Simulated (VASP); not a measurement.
A run of VASP 6.6.1:

Contents of INCAR:

```
ALGO = Normal
EDIFF = 1E-6
EDIFFG = -0.005
ENCUT = 600
GGA = PE
IBRION = 2
ISIF = 3
ISMEAR = -1
LASPH = T
LCHARG = F
LREAL = F
LWAVE = F
NELM = 100
NSW = 60
PREC = Accurate
SIGMA = 0.1
```

KPOINTS

```
k-points
0
Gamma
  19 19 19
```

The input POSCAR:

```
Pt
1.0
    0.0000000000      1.9857740511      1.9857740511
    1.9857740511      0.0000000000      1.9857740511
    1.9857740511      1.9857740511      0.0000000000
Pt
1
Direct
    0.0000000000      0.0000000000      0.0000000000
```

Potentials or basis: VASP PAW PBE potentials, release 64 (Pt).

Launch:

```bash
$ cat potpaw_PBE.64/Pt/POTCAR > POTCAR
$ mpirun -np 1 vasp_std > vasp.out
```

Hardware: 1 thread of Intel Xeon 8481C, with other jobs on the host.

Estimate the wall time of this run.

Wall time 40 s on 1 thread of Intel Xeon 8481C (shared host), peak memory 0.17 GiB. Counts: scf iterations 21, k points 220, ion steps 3.
